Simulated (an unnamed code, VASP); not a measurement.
One calculation of MgB3, two programs

```xyz
4
Lattice="3.5197 0.0000 0.0000 -1.7598 3.0481 0.0000 0.0000 0.0000 3.7147" Properties=species:S:1:pos:R:3 pbc="T T T"
Mg    0.0000    0.0000    0.0000
B     0.0000    0.0000    1.8573
B     0.0000    2.0321    0.0000
B     1.7598    1.0160    0.0000
```

Alike in both runs: task relaxation of cell and atoms; functional PBE; k mesh 6 × 6 × 6; occupations gaussian, width 0.1 eV; no spin polarisation.

```csv
,VASP,unnamed code
version,VASP 6.6.1,unnamed code
potentials or method,"VASP PAW PBE potentials, release 64 (Mg, B), cutoff 600 eV","scalar-relativistic, plane waves, PAW"
valence electrons in the cell,11,19
```

The unnamed code gave:

| Item | Value |
| --- | --- |
| gap on the k mesh at the Fermi level, each at its own relaxed structure (eV) | none |
| relaxed volume (Å³/atom) | 13.80 |
| relaxed cell length with the largest relative difference (Å) | 4.710 |

**Question.** Which values does VASP return?

**Answer.** gap on the k mesh at the Fermi level, each at its own relaxed structure (eV): none; relaxed volume (Å³/atom): 13.78; relaxed cell length with the largest relative difference (Å): 4.696.

A gap of «none» marks a metal or a gap that the smearing closes. VASP's potentials hold 11 valence electrons a cell and the unnamed code's 19, so a difference there can come from the potentials and not from the codes.

Noted on VASP's run: the volume moved by over 15 %.

How long it took:

|  | VASP | unnamed code |
| --- | --- | --- |
| wall time | not given | 6.5 s |
| run on | 1 core | 1 thread |
| processor | Intel Xeon Platinum 8559C (Emerald Rapids) | Intel Xeon 6975P-C (Granite Rapids) |
| launch command | `mpirun -np 1 vasp_std > vasp.out` | `dft run input.yaml --threads 1 --pin off --max-ram 2560MiB --backend cpu --events-out ev --progress --plain --runs-dir out` |

Each run was timed once on a host shared with other jobs, which can slow it. The unnamed code's time covers its whole relaxation, of 10 steps. The unnamed code was a development build. These times show the scale of the cost.
